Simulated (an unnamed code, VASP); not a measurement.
**Two plane-wave programs on KBr**

```
CELL_PARAMETERS angstrom
0.00000 3.29250 3.29250
3.29250 0.00000 3.29250
3.29250 3.29250 0.00000
ATOMIC_POSITIONS crystal
K 0.00000 0.00000 0.00000
Br 0.50000 0.50000 0.50000
```

Alike in both runs: task single point; functional r2SCAN; k mesh 6 × 6 × 6; occupations gaussian, width 0.1 eV; no spin polarisation.

|  | VASP | unnamed code |
| --- | --- | --- |
| version | VASP 6.6.1 | unnamed code |
| potentials or method | VASP PAW PBE potentials, release 64 (K_sv, Br) | scalar-relativistic, plane waves, PAW |
| plane-wave cutoff (eV) | 550 | 500 |
| valence electrons in the cell | 16 | 16 |

|  | VASP | unnamed code | unnamed code less VASP |
| --- | --- | --- | --- |
| gap on the k mesh at the Fermi level (eV) | 5.10 | 5.10 | -0.002 |
| least direct gap on the mesh (eV) | 5.10 | 5.10 | -0.002 |
| pressure (GPa) | 0.2 | 0.2 | 0.00 |

VASP's potentials were made for PBE, not for r2SCAN.

Run times:

- unnamed code: 5.7 s of wall time on 1 thread of an Arm Neoverse N1, started by `dft run input.yaml --threads 1 --pin off --max-ram 1228MiB --backend cpu --events-out ev --progress --plain --runs-dir out`.

Each time is that of a single run on a shared host, so it is rough. A run may also have computed things that aren't shown. The unnamed code was a development build.
